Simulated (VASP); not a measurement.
Input of a VASP 6.6.1 run:

File INCAR:

```
SYSTEM = NbH2
PREC = Accurate ; ENCUT = 500
EDIFF = 1E-6 ; ISMEAR = 1
SIGMA = 0.15 ; LREAL = .False.
LASPH = .True. ; NELM = 120
ALGO = Normal ; ISIF = 2
LWAVE = .False. ; LCHARG = .False.
GGA = PS ; NBANDS = 14
GGA_COMPAT = .False.
```

The input KPOINTS:

```
Automatic mesh
0
Gamma
  13 13 13
  0 0 0
```

Contents of POSCAR:

```
NbH2
1.0
    0.0000000000      2.2815000000      2.3043150000
    2.2815000000      0.0000000000      2.3043150000
    2.2815000000      2.2815000000      0.0000000000
Nb H
1 2
Direct
    0.0000000000      0.0000000000      0.0000000000
    0.2500000000      0.2500000000      0.2500000000
    0.7500000000      0.7500000000      0.7500000000
```

Potentials or basis: VASP PAW PBE potentials, release 64 (Nb_sv, H).

Command:

```sh
$ cat potpaw_PBE.64/Nb_sv/POTCAR potpaw_PBE.64/H/POTCAR > POTCAR
$ mpirun -np 1 vasp_std > vasp.out
```

**Question.** What does it give for the pressure?

**Answer.** -7.5 GPa.

**Question.** Predict the band gap on the k mesh.

**Answer.** Zero (an odd number of electrons rules out a gap without spin polarisation).

Stress tensor (GPa, compression positive):
```
-7.05  0.00  0.00
 0.00 -7.05  0.00
 0.00  0.00 -8.34
```

Caveat: the cell stands under tension; the PAW data sets were made with another functional, which shifts forces and pressure a little; an odd number of electrons without spin polarisation forces a metal; a magnetic or distorted state may lie lower.

The PBEsol single point behind this (3 atoms in its input) needed 36 s (wall time) on one MPI rank of Intel Xeon 8481C. The host was shared with other jobs, which can slow a run.
